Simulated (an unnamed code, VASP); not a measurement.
# One calculation of Zr3PdSe4, two programs

```
Zr Pd Se
1.0
     2.36692    1.36654    7.75858
    -2.36692    1.36654    7.75858
     0.00000   -2.73308    7.75858
Zr Pd Se
3 1 4
Direct
  0.25444 0.25444 0.25444
  0.74556 0.74556 0.74556
  0.50000 0.50000 0.50000
  0.00000 0.00000 0.00000
  0.61894 0.61894 0.61894
  0.13300 0.13300 0.13300
  0.86700 0.86700 0.86700
  0.38106 0.38106 0.38106
```

Change from the starting cell: species swapped into the Mn3Ni4Sn type (R-3m, No. 166).

Alike in both runs: functional PBE; k mesh 3 × 3 × 3; occupations gaussian, width 0.15 eV; no spin polarisation.

The unnamed code relaxed the structure, and its values are those at the end. VASP's run is a single point on that final structure, the one shown.

```csv
,VASP,unnamed code
version,VASP 6.6.1,unnamed code
potentials or method,"VASP PAW PBE potentials, release 64 (Zr_sv, Pd, Se)","scalar-relativistic, plane waves, PAW"
plane-wave cutoff (eV),520,420
valence electrons in the cell,70,118
```

|  | VASP | unnamed code | unnamed code less VASP |
| --- | --- | --- | --- |
| gap on the k mesh at the Fermi level (eV) | 0.29 | 0.29 | +0.002 |
| least direct gap on the mesh (eV) | 0.30 | 0.30 | +0.003 |
| pressure (GPa) | -0.1 | -0.2 | -0.11 |
| rms of the force components (eV/Å) | 0.028 | 0.027 | -0.0012 |

The functional is the same, so the differences come from potentials, cutoffs and numerics. VASP's potentials hold 70 valence electrons a cell and the unnamed code's 118, so a difference there can come from the potentials and not from the codes.

The k mesh is coarse, so the values compare programs but aren't converged.

Run times:

|  | unnamed code | VASP |
| --- | --- | --- |
| wall time | 23 s | not given |
| run on | 1 thread | 1 core |
| processor | Arm Neoverse V2 | Intel Xeon Platinum 8488C (Sapphire Rapids) |
| launch command | `dft run input.yaml --threads 1 --pin off --max-ram 2560MiB --backend cpu --events-out ev --progress --plain --runs-dir out` | `mpirun -np 1 vasp_std > vasp.out` |

Each time is that of a single run on a shared host, so it is rough. The unnamed code's time covers its whole relaxation, of 5 steps. The unnamed code was a development build. These times show the scale of the cost.
